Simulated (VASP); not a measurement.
System: C2H6, in a box.

```xyz
8
Lattice="13.0840 0.0000 0.0000 0.0000 13.5840 0.0000 0.0000 0.0000 14.0840" Properties=species:S:1:pos:R:3 pbc="T T T"
C     7.3183    6.9738    7.1319
C     5.8214    6.7393    6.9393
H     7.5246    7.4984    8.0748
H     7.8737    6.0264    7.1543
H     7.7375    7.5818    6.3187
H     5.4020    6.1322    7.7530
H     5.6152    6.2139    5.9969
H     5.2662    7.6869    6.9161
```

Base run:

| Quantity | Value |
| --- | --- |
| Program | VASP 6.6.1 |
| Functional | PBE |
| Dispersion | D3(BJ) |
| Potentials or basis | VASP PAW PBE potentials, release 64 (C, H) |
| Cutoff | 520 eV |
| k mesh | 1 × 1 × 1 |
| Occupations | gaussian, width 0.005 eV |
| Spin | no spin polarisation |

Its results: gap between the frontier levels 7.59 eV; largest force 0.026 eV/Å.

The run is repeated on the same cell with these changes: functional from PBE to revPBE. What comes out?

Gap between the frontier levels 7.52 eV; largest force 0.127 eV/Å.

Caveats: the PAW data sets were made with another functional, which shifts forces and pressure a little (at least some runs).

Wall time of the runs with 8 atoms in the input: PBE+D3(BJ) single point, 2.7 min on one MPI rank of Intel Xeon 8481C; revPBE+D3(BJ) single point, 5.6 min on one MPI rank of Intel Xeon (Emerald Rapids). Launch command: `mpirun -np 1 vasp_gam > vasp.out`. This isn't a like-for-like benchmark. The hosts were shared with other jobs, which can slow a run.
